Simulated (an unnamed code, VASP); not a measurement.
Ni in VASP and in the unnamed code

Contents of INCAR:

```
PREC     = Accurate       # precision mode
ENCUT    = 600            # plane-wave cutoff, eV
EDIFF    = 1E-6           # SCF threshold, eV
ISMEAR   = -1             # smearing method
SIGMA    = 0.1            # smearing width, eV
LREAL    = False          # projectors in reciprocal space
LASPH    = True           # aspherical terms in the spheres
NELM     = 200            # most SCF steps
ALGO     = Normal         # electronic algorithm
ISIF     = 2              # what is computed and relaxed
LWAVE    = False          # write WAVECAR
LCHARG   = False          # write CHGCAR
ISPIN    = 2              # spin polarisation
MAGMOM   = 0.6 0.6 -0.6   # initial moments
LORBIT   = 11             # projections on sites
LMAXMIX  = 4              # l up to which the mixer works
GGA      = CA             # functional
NBANDS   = 26             # bands
GGA_COMPAT= False
```

KPOINTS

```
Automatic mesh
0
Gamma
  14 14 5
```

The input POSCAR:

```
Ni
1.0
    0.0000000000      1.7619350000      1.7619350000
   -1.7619350000      1.7619350000      0.0000000000
   -3.5238700000     -3.5238700000      3.5238700000
Ni
3
Direct
    0.0000000000      0.0000000000      0.0000000000
    0.3333333333      0.3333333333      0.3333333333
    0.6666666667      0.6666666667      0.6666666667
```

Input for the unnamed code:

```yaml
crystal:
  lattice:
    - [0.0, 1.761935, 1.761935]
    - [-1.761935, 1.761935, 0.0]
    - [-3.52387, -3.52387, 3.52387]
  atoms:
    - { symbol: Ni, position: [0.0, 0.0, 0.0], spin: 0.6 }
    - { symbol: Ni, position: [0.3333333333, 0.3333333333, 0.3333333333], spin: 0.6 }
    - { symbol: Ni, position: [0.6666666667, 0.6666666667, 0.6666666667], spin: -0.6 }
magnetization:
  spin_polarized: true
kpoints:
  mp_grid: { grid: [14, 14, 5] }
scf:
  occupations: { method: fermi_dirac, width: 0.1 }
  lower_state_search: "off"
hamiltonian:
  xc: lda
  pseudopotentials: { kind: paw }
output:
  forces: true
  stress: true
  eigenvalues: true
  populations: true
  write_density: true
  write_potential: true
  elf: true
  volumetric_format: npy
```

Alike in both runs: task single point; functional LDA; k mesh 14 × 14 × 5; occupations fermi-dirac, width 0.1 eV; collinear spin.

|  | VASP | unnamed code |
| --- | --- | --- |
| version | VASP 6.6.1 | unnamed code |
| potentials or method | VASP PAW LDA potentials, release 64 (Ni) | PAW with the unnamed code's default frozen-core files, scalar-relativistic |
| plane-wave cutoff (eV) | 600 | 420 |
| valence electrons in the cell | 30 | 54 |

VASP gave:

| Quantity | Value |
| --- | --- |
| pressure (GPa) | -17.6 |
| traceless stress, the component that is largest in VASP (GPa) | 0.05 |
| net moment per atom (μB) | 0.56 |
| size of the moment on the site where the two differ most (μB) | 0.57 |

Problem. Estimate the unnamed code's values.

Solution. Pressure (GPa): -17.6; traceless stress, the component that is largest in VASP (GPa): 0.03; net moment per atom (μB): 0.59; size of the moment on the site where the two differ most (μB): 0.62.

LDA's correlation is that of Perdew and Zunger in VASP and of Perdew and Wang (1992) in the unnamed code. Site moments also hang on the region over which each program counts them. VASP's potentials hold 30 valence electrons a cell and the unnamed code's 54, so a difference there can come from the potentials and not from the codes. The unnamed code's warnings: seeded moment not kept.

Time and hardware:

- unnamed code: 23 s of wall time on 2 threads of an Arm Neoverse V1, started by `dft run input.yaml --threads 2 --pin off --max-ram 6144MiB --backend cpu --events-out ev --progress --plain --runs-dir out`.

Each time is that of a single run on a host shared with other jobs, which can slow it. A time includes anything else that the run computed. The unnamed code was a development build. These times show the scale of the cost.
